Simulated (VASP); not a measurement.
In3Se, 8 atoms in the cell. The typed cell holds 8 atoms: a = 5.127 Å, b = 4.473 Å, c = 10.259 Å, α = 94.68°, β = 99.97°, γ = 94.63°. 

```yaml
Program: VASP 6.6.1
Task: single point
Functional: PBE
Potentials_or_basis: VASP PAW PBE potentials, release 64 (In_d, Se)
Cutoff: 520 eV
k_mesh: 4 × 4 × 2
Occupations: gaussian, width 0.2 eV
Spin: no spin polarisation
Dipole_correction: no
Further_INCAR_settings: ALGO = Normal; EDIFF = 1e-06; NBANDS = 55
```

Potentials or basis: VASP PAW PBE potentials, release 64 (In_d, Se).

The run is started by

```bash
$ cat potpaw_PBE.64/In_d/POTCAR potpaw_PBE.64/Se/POTCAR > POTCAR
$ mpirun -np 1 vasp_std > vasp.out
```

Hardware: 1 thread of AMD EPYC 7R43 64-Core Processor (Zen 3) (shared host).

**Question.** How long does it take, and how much memory?

**Answer.** Run time: 5.6 min on 1 thread of AMD EPYC 7R43 64-Core Processor (Zen 3), on a shared host, peak memory 0.4 GiB. Counts: scf iterations 15, k points 20.
